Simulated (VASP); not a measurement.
Set up this calculation in VASP 6.6.1, as the native input.

* Task: single point
* Functional: r2SCAN
* Potentials or basis: VASP PAW PBE potentials, release 64 (Cu, I)
* Cutoff: 520 eV
* k mesh: 8 × 8 × 8
* Occupations: fermi-dirac, width 0.02 eV
* Spin: no spin polarisation
* Dipole correction: no
* Further INCAR settings: ALGO = Normal; EDIFF = 1e-06; NBANDS = 16

Crystal: CuI.

```
CELL_PARAMETERS angstrom
0.00000 3.05032 3.05032
3.05032 0.00000 3.05032
3.05032 3.05032 0.00000
ATOMIC_POSITIONS crystal
Cu 0.25000 0.25000 0.25000
I 0.00000 0.00000 0.00000
```

The input as run:

POSCAR

```
CuI
1.0
    0.0000000000      3.0503160200      3.0503160200
    3.0503160200      0.0000000000      3.0503160200
    3.0503160200      3.0503160200      0.0000000000
Cu I
1 1
Direct
    0.2500000000      0.2500000000      0.2500000000
    0.0000000000      0.0000000000      0.0000000000
```

INCAR.step1

```
SYSTEM = CuI
  PREC = Accurate
  ENCUT = 520
  ISMEAR = -1
  SIGMA = 0.02
  LREAL = .False.
  LASPH = .True.
  NELM = 60
  NBANDS = 16
  GGA = PE
  ALGO = Normal
  EDIFF = 1E-4
  LWAVE = .True.
  LCHARG = .False.
```

INCAR.step2

```
SYSTEM = CuI
  PREC = Accurate
  ENCUT = 520
  EDIFF = 1E-6
  ISMEAR = -1
  SIGMA = 0.02
  LREAL = .False.
  LASPH = .True.
  NELM = 60
  ALGO = Normal
  ISIF = 2
  LWAVE = .False.
  LCHARG = .True.
  METAGGA = R2SCAN
  LMIXTAU = .True.
  LELF = .True.
  LVHAR = .True.
  NBANDS = 16
  ISTART = 1
```

KPOINTS

```
regular mesh
0
Gamma
  8 8 8
  0 0 0
```

Potentials or basis: VASP PAW PBE potentials, release 64 (Cu, I).

Launch:

```bash
$ cat potpaw_PBE.64/Cu/POTCAR potpaw_PBE.64/I/POTCAR > POTCAR
$ cp INCAR.step1 INCAR
$ mpirun -np 1 vasp_std > vasp.out
$ cp INCAR.step2 INCAR
$ mpirun -np 1 vasp_std > vasp.out
```

It gave:

```yaml
Pressure: -1.6 GPa
Band_gap_on_the_k_mesh: 1.56 eV
```

Caveat: the PAW data sets were made with another functional, which shifts forces and pressure a little; spin-orbit coupling is left out, which moves the levels of the heavy elements.

Run time: 44 s on 1 thread of Intel Xeon 8481C, with other jobs on the host, peak memory 0.2 GiB.
